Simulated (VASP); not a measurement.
# HgP2Se4 (I-4) in VASP: notebook

The runs below take HgP2Se4 through single point, with LDA, PBEsol.

Program: VASP 6.6.1. These are calculated values, not measurements. Logs are shortened: lines on timing, memory, paths and dates and some standing lists are left out, and cuts for length are marked.

## (1) The cell of the first run

It takes space group I-4 (No. 82, tetragonal). The conventional cell has a = 5.771 Å, b = 5.771 Å, c = 10.723 Å, α = 90.00°, β = 90.00°, γ = 90.00°. Within 3.5 Å of Hg (site symmetry -4) lie 4 Se at 2.65 Å. P (site symmetry -4) has 4 Se at 2.39 Å within 3.2 Å. P (site symmetry -4) has 4 Se at 2.39 Å within 3.2 Å. Se (site symmetry 1) has 2 P at 2.39 Å and 1 Hg at 2.65 Å within 3.2 Å.

## (2) Single point, LDA

The input, INCAR:

```
SYSTEM = HgP2Se4
PREC = Accurate
ENCUT = 500
EDIFF = 1E-6
ISMEAR = -1
SIGMA = 0.1
LREAL = .FALSE.
LASPH = .TRUE.
NELM = 120
ALGO = Normal
ISIF = 2
LWAVE = .FALSE.
LCHARG = .FALSE.
NBANDS = 32
GGA_COMPAT = .FALSE.
```

The input, KPOINTS:

```
Automatic mesh
0
G
  4 4 4
  0 0 0
```

The input, POSCAR:

```
HgP2Se4
1.0
    0.0000000000      5.7707350000      0.0000000000
    5.7707350000      0.0000000000      0.0000000000
    2.8853670000      2.8853670000     -5.3612770000
Hg P Se
1 2 4
Direct
    0.0000000000      0.0000000000      0.0000000000
    0.5000000000      0.5000000000      0.0000000000
    0.7500000000      0.2500000000      0.5000000000
    0.4049000000      0.4092000000      0.7252000000
    0.5908000000      0.1301000000      0.2748000000
    0.8699000000      0.8656000000      0.7252000000
    0.1344000000      0.5951000000      0.2748000000
```

Potentials or basis: VASP PAW LDA potentials, release 64 (Hg, P, Se).

Command:

```console
> cat potpaw_LDA.64/Hg/POTCAR potpaw_LDA.64/P/POTCAR potpaw_LDA.64/Se/POTCAR > POTCAR
> mpirun -np 1 vasp_std > vasp.out
```

OUTCAR:

```text
SYSTEM = HgP2Se4
   PREC = Accurate
   ENCUT = 500
   EDIFF = 1E-6
   ISMEAR = -1
   LREAL = .FALSE.
   LASPH = .TRUE.
   NELM = 120
   ISIF = 2

 ion  position               nearest neighbor table
   1  0.000  0.000  0.000-   6 2.65   7 2.65   5 2.65   4 2.65
   2  0.500  0.500  0.000-   4 2.39   7 2.39   5 2.39   6 2.39
   3  0.750  0.250  0.500-   5 2.39   4 2.39   6 2.39   7 2.39
   4  0.405  0.409  0.725-   2 2.39   3 2.39   1 2.65
   5  0.591  0.130  0.275-   2 2.39   3 2.39   1 2.65
   6  0.870  0.866  0.725-   2 2.39   3 2.39   1 2.65
   7  0.134  0.595  0.275-   2 2.39   3 2.39   1 2.65

  LATTYP: Found a body centered tetragonal cell.
 ALAT       =     5.7707350000
 C/A-ratio  =     1.8580915603

  Lattice vectors:

 A1 = (  -2.8853670000,   2.8853680000,   5.3612770000)
 A2 = (   2.8853680000,  -2.8853670000,   5.3612770000)
 A3 = (   2.8853670000,   2.8853670000,  -5.3612770000)

Analysis of symmetry for initial positions (statically):
=====================================================================
 Subroutine PRICEL returns:
 Original cell was already a primitive cell.

 Routine SETGRP: Setting up the symmetry group for a
 body centered tetragonal supercell.

 Subroutine GETGRP returns: Found  4 space group operations
 (whereof  4 operations were pure point group operations)
 out of a pool of 16 trial point group operations.

The static configuration has the point symmetry S_4 .

Analysis of symmetry for dynamics (positions and initial velocities):
=====================================================================
 Subroutine PRICEL returns:
 Original cell was already a primitive cell.

 Routine SETGRP: Setting up the symmetry group for a
 body centered tetragonal supercell.

 Subroutine GETGRP returns: Found  4 space group operations
 (whereof  4 operations were pure point group operations)
 out of a pool of 16 trial point group operations.

The dynamic configuration has the point symmetry S_4 .

 Subroutine INISYM returns: Found  4 space group operations
 (whereof  4 operations are pure point group operations),
 and found     1 'primitive' translations

----------------------------------------------------------------------------------------

                                     Primitive cell

  volume of cell :     178.5379

  direct lattice vectors                    reciprocal lattice vectors
     0.000000000  5.770735000  0.000000000     0.000000000  0.173288151  0.093261347
     5.770735000  0.000000000  0.000000000     0.173288151  0.000000000  0.093261347
     2.885367000  2.885367000 -5.361277000     0.000000000  0.000000000 -0.186522726

  length of vectors
     5.770735000  5.770735000  6.737505215     0.196790402  0.196790402  0.186522726

  position of ions in fractional coordinates (direct lattice)
     0.000000000  0.000000000  0.000000000
     0.500000000  0.500000000  0.000000000
     0.750000000  0.250000000  0.500000000
     0.404900000  0.409200000  0.725200000
     0.590800000  0.130100000  0.274800000
     0.869900000  0.865600000  0.725200000
     0.134400000  0.595100000  0.274800000

  ion indices of the primitive-cell ions
   primitive index   ion index
                 1           1
                 2           2
                 3           3
                 4           4
                 5           5
                 6           6
                 7           7

----------------------------------------------------------------------------------------

 KPOINTS: Automatic mesh

Automatic generation of k-mesh.
 Grid dimensions read from file:
 generate k-points for:    4    4    4

 Generating k-lattice:

  Cartesian coordinates                     Fractional coordinates (reciprocal lattice)
     0.000000000  0.043322038  0.023315337     0.250000000  0.000000000 -0.000000000
     0.043322038  0.000000000  0.023315337     0.000000000  0.250000000 -0.000000000
     0.000000000  0.000000000 -0.046630681     0.000000000  0.000000000  0.250000000

  Length of vectors
     0.049197600  0.049197600  0.046630681

  Shift w.r.t. Gamma in fractional coordinates (k-lattice)
     0.000000000  0.000000000  0.000000000

 Subroutine IBZKPT returns following result:
 ===========================================

 Found     14 irreducible k-points:

 Following reciprocal coordinates:
            Coordinates               Weight
  0.000000  0.000000  0.000000      1.000000
  0.250000  0.000000 -0.000000      8.000000
  0.500000  0.000000 -0.000000      4.000000
  0.250000  0.250000 -0.000000      8.000000
  0.500000  0.250000 -0.000000      8.000000
 -0.250000  0.500000 -0.000000      8.000000
 -0.250000  0.250000  0.000000      4.000000
  0.500000  0.500000 -0.000000      2.000000
  0.000000  0.000000  0.250000      2.000000
  0.500000  0.000000  0.250000      4.000000
 -0.250000  0.000000  0.250000      8.000000
  0.500000  0.500000  0.250000      2.000000
 -0.250000 -0.250000  0.250000      4.000000
  0.000000  0.000000  0.500000      1.000000
   k-points           NKPTS =     14   k-points in BZ     NKDIM =     14   number of bands    NBANDS=     32
   number of dos      NEDOS =    301   number of ions     NIONS =      7
   total plane-waves  NPLWV =  88200
   dimension x,y,z NGX =    42 NGY =   42 NGZ =   50
   dimension x,y,z NGXF=    84 NGYF=   84 NGZF=  100
   ions per type =               1   2   4
   NGX,Y,Z   is equivalent  to a cutoff of  12.10, 12.10, 12.34 a.u.
   NGXF,Y,Z  is equivalent  to a cutoff of  24.20, 24.20, 24.67 a.u.
 SYSTEM =  HgP2Se4
   PREC   = accura    normal or accurate (medium, high low for compatibility)
   ISTART =      0    job   : 0-new  1-cont  2-samecut
   ICHARG =      2    charge: 1-file 2-atom 10-const
   ISPIN  =      1    spin polarized calculation?
   LNONCOLLINEAR =      F non collinear calculations
   LSORBIT =      F    spin-orbit coupling
   LASPH  =      T    aspherical Exc in radial PAW
   ENCUT  =  500.0 eV  36.75 Ry    6.06 a.u.  10.52 10.52 12.28*2*pi/ulx,y,z
   NELM   =    120;   NELMIN=  2; NELMDL= -5     # of ELM steps
   EDIFF  = 0.1E-05   stopping-criterion for ELM
   LREAL  =      F    real-space projection
   EDIFFG = 0.1E-04   stopping-criterion for IOM
   NSW    =      0    number of steps for IOM
   IBRION =     -1    ionic relax: 0-MD 1-quasi-New 2-CG
   NFREE  =      0    steps in history (QN), initial steepest desc. (CG)
   ISIF   =      2    stress and relaxation
   ISYM   =      2    0-nonsym 1-usesym 2-fastsym
   POTIM  = 0.5000    time-step for ionic-motion
   TEBEG  =    0.0;   TEEND  =   0.0 temperature during run
   PSTRESS=    0.0 pullay stress
   NELECT =      46.0000    total number of electrons
   NUPDOWN=      -1.0000    fix difference up-down
   EMIN   =  10.00;   EMAX   =-10.00  energy-range for DOS
   EFERMI =   0.00;   METHOD = LEGACY
   ISMEAR =    -1;   SIGMA  =   0.10  broadening in eV -4-tet -1-fermi 0-gaus
   EFERMI_NEDOS =   21; number of points for ismear=-14 and -15
   IALGO  =     38    algorithm
   IMIX   =      4    mixing-type and parameters
     AMIX     =   0.40;   BMIX     =  1.00
     AMIX_MAG =   1.60;   BMIX_MAG =  1.00
  volume/ion in A,a.u.               =      25.51       172.12
  Fermi-wavevector in a.u.,A,eV,Ry     =   1.041719  1.968564 14.764751  1.085179
  Thomas-Fermi vector in A             =   2.176352
   LORBIT       =      0    0 simple, 1 ext, 2 COOP (PROOUT), +10 PAW based schemes
   GGA     = CA    functional components
   LHFCALC =     F    Hartree Fock is set to
   AEXX    =    0.0000 exact exchange contribution
   IVDW    =     0    specifies the selected vdW correction
   LEPSILON=     F    determine dielectric tensor
   LRPA    =     F    only Hartree local field effects (RPA)
 non-spin polarized calculation
  energy-cutoff  :      500.00
  volume of cell :      178.54
 maximum number of plane-waves:      4595
   NGX = 21   NGY = 21   NGZ = 25

 number of electron      46.0000004 magnetization

 Free energy of the ion-electron system (eV)
  ---------------------------------------------------
  ext. energy  EPLUGINS =         0.00000000
  ---------------------------------------------------
  free energy    TOTEN  =       -27.73478324 eV

  energy without entropy =      -27.64874721  energy(sigma->0) =      -27.69176522

 E-fermi :   3.7536     XC(G=0):  -9.3913

 val. band max:        3.7224640696   @ k =   0.2500   0.0000  -0.0000
 cond. band min:       3.8394667598   @ k =   0.0000   0.0000   0.5000
 fundamental gap:      0.1170026902
 Fermi energy:         3.7535532234

 k-point     1 :       0.0000    0.0000    0.0000
  band No.  band energies     occupation
      1     -12.0717      2.00000
      2     -10.0895      2.00000
      3     -10.0895      2.00000
      4     -10.0048      2.00000
      5      -8.1765      2.00000
      6      -5.3662      2.00000
[... 24 lines left out ...]
     31       8.3938      0.00000
     32       8.5670      0.00000

 k-point     2 :       0.2500    0.0000   -0.0000
  band No.  band energies     occupation
      1     -11.8935      2.00000
      2     -10.4392      2.00000
      3     -10.1531      2.00000
      4     -10.0651      2.00000
      5      -7.7492      2.00000
      6      -5.6228      2.00000
[... 24 lines left out ...]
     31       8.2271      0.00000
     32       8.6624      0.00000
[... 383 lines left out ...]
     31       7.9908      0.00000
     32       8.3641      0.00000

 k-point    14 :       0.0000    0.0000    0.5000
  band No.  band energies     occupation
      1     -11.3846      2.00000
      2     -11.2693      2.00000
      3     -10.1039      2.00000
      4     -10.1039      2.00000
      5      -6.6591      2.00000
      6      -6.5415      2.00000
[... 24 lines left out ...]
     31       7.9952      0.00000
     32       8.5733      0.00000

------------------------ aborting loop because EDIFF is reached ----------------------------------------

  FORCE on cell =-STRESS in cart. coord.  units (eV):
  Direction    XX          YY          ZZ          XY          YZ          ZX
  --------------------------------------------------------------------------------------
  -------------------------------------------------------------------------------------
  Total        2.3183052      2.3183052      4.4183189      0.0000000      0.0000004      0.0000004
  in kB       20.8041836     20.8041836     39.6494463      0.0000003      0.0000037      0.0000037
  external PRESSURE =      27.0859379 kB  Pullay stress =       0.0000000 kB

 VOLUME and BASIS-vectors are now :
 -----------------------------------------------------------------------------
  energy-cutoff  :      500.00
  volume of cell :      178.54
      direct lattice vectors                 reciprocal lattice vectors
     0.000000000  5.770735000  0.000000000     0.000000000  0.173288151  0.093261347
     5.770735000  0.000000000  0.000000000     0.173288151  0.000000000  0.093261347
     2.885367000  2.885367000 -5.361277000     0.000000000  0.000000000 -0.186522726

 POSITION                                       TOTAL-FORCE (eV/Angst)
 -----------------------------------------------------------------------------------
      0.00000      0.00000      0.00000        -0.000000      0.000000      0.000000
      2.88537      2.88537      0.00000        -0.000000      0.000000      0.000000
      2.88537      5.77073     -2.68064        -0.000000      0.000000      0.000000
      4.45385      4.42904     -3.88800         0.165662     -0.349474      0.302298
      1.54367      4.20225     -1.47328        -0.349474     -0.165662     -0.302298
      7.08762      7.11243     -3.88800        -0.165662      0.349474      0.302298
      4.22706      1.56849     -1.47328         0.349474      0.165662     -0.302298
 -----------------------------------------------------------------------------------
    total drift:                                0.000003      0.000002     -0.000002

  FREE ENERGIE OF THE ION-ELECTRON SYSTEM (eV)
  ---------------------------------------------------
  free  energy   TOTEN  =       -27.7347832376 eV

  energy  without entropy=      -27.6487472080  energy(sigma->0) =      -27.69176522
```

Wall time 68 s (1 thread of Intel Xeon (Emerald Rapids), shared host); peak memory 0.27 GiB.

Results:

```yaml
Free_energy: -27.7348 eV
Pressure: 2.7 GPa
Largest_force: 0.491 eV/Å
Band_gap_on_the_k_mesh: zero (bands 23 and 24 overlap by 0.23 eV)
```

Forces on the atoms (eV/Å):
```
Hg   0.000  0.000  0.000
P    0.000  0.000  0.000
P    0.000  0.000  0.000
Se   0.166 -0.349  0.302
Se  -0.349 -0.166 -0.302
Se  -0.166  0.349  0.302
Se   0.349  0.166 -0.302
```

Stress tensor (GPa, compression positive):
```
2.08 0.00 0.00
0.00 2.08 0.00
0.00 0.00 3.96
```

Caveat: spin-orbit coupling is left out, which moves the levels of the heavy elements.

## (3) Single point, LDA

The input, INCAR:

```
SYSTEM = HgP2Se4
PREC = Accurate ; ENCUT = 500
EDIFF = 1E-6 ; ISMEAR = -4
SIGMA = 0.1 ; LREAL = .FALSE.
LASPH = .TRUE. ; NELM = 120
ALGO = Normal ; ISIF = 2
LWAVE = .FALSE. ; LCHARG = .TRUE.
GGA = CA ; LELF = .TRUE.
LVHAR = .TRUE. ; NBANDS = 32
GGA_COMPAT = .FALSE.
```

KPOINTS is that of step 2.

POSCAR is that of step 2.

Potentials or basis: VASP PAW LDA potentials, release 64 (Hg, P, Se).

Command:

```console
> cat potpaw_LDA.64/Hg/POTCAR potpaw_LDA.64/P/POTCAR potpaw_LDA.64/Se/POTCAR > POTCAR
> mpirun -np 1 vasp_std > vasp.out
```

Run time: 70 s. Hardware: 1 thread of Intel Xeon (Emerald Rapids), shared host; peak memory 0.27 GiB.

The run converged. Its results:

```
Free energy            : -27.6836 eV
Pressure               : 2.8 GPa
Largest force          : 0.545 eV/Å
Band gap on the k mesh : zero (bands 23 and 24 overlap by 0.25 eV)
```

Forces on the atoms (eV/Å):
```
Hg   0.000  0.000  0.000
P    0.000  0.000  0.000
P    0.000  0.000  0.000
Se   0.170 -0.424  0.297
Se  -0.424 -0.170 -0.297
Se  -0.170  0.424  0.297
Se   0.424  0.170 -0.297
```

Stress tensor (GPa, compression positive):
```
2.16 0.00 0.00
0.00 2.16 0.00
0.00 0.00 4.17
```

Levels at points of the mesh, in eV from the Fermi level:
```csv
k point,band 20,band 21,band 22,band 23,band 24,band 25,band 26,band 27
"(0.00, 0.00, 0.00)",-2.01,-2.01,-1.55,-0.05,0.37,0.68,0.68,1.28
"(0.50, 0.00, 0.00)",-2.74,-2.17,-0.28,-0.17,0.42,1.42,1.76,1.86
"(0.50, 0.50, 0.00)",-2.45,-2.24,-1.08,-0.87,0.43,0.93,1.64,1.86
"(0.00, 0.00, 0.50)",-2.35,-2.35,-0.80,-0.72,0.12,0.12,0.77,1.11
```

Caveat: spin-orbit coupling is left out, which moves the levels of the heavy elements; tetrahedron occupations give inexact forces and stress in metals.

(Part 1 of 2 ends here.)

The gap in the log of VASP goes by the Fermi energy; the results here count the filled bands.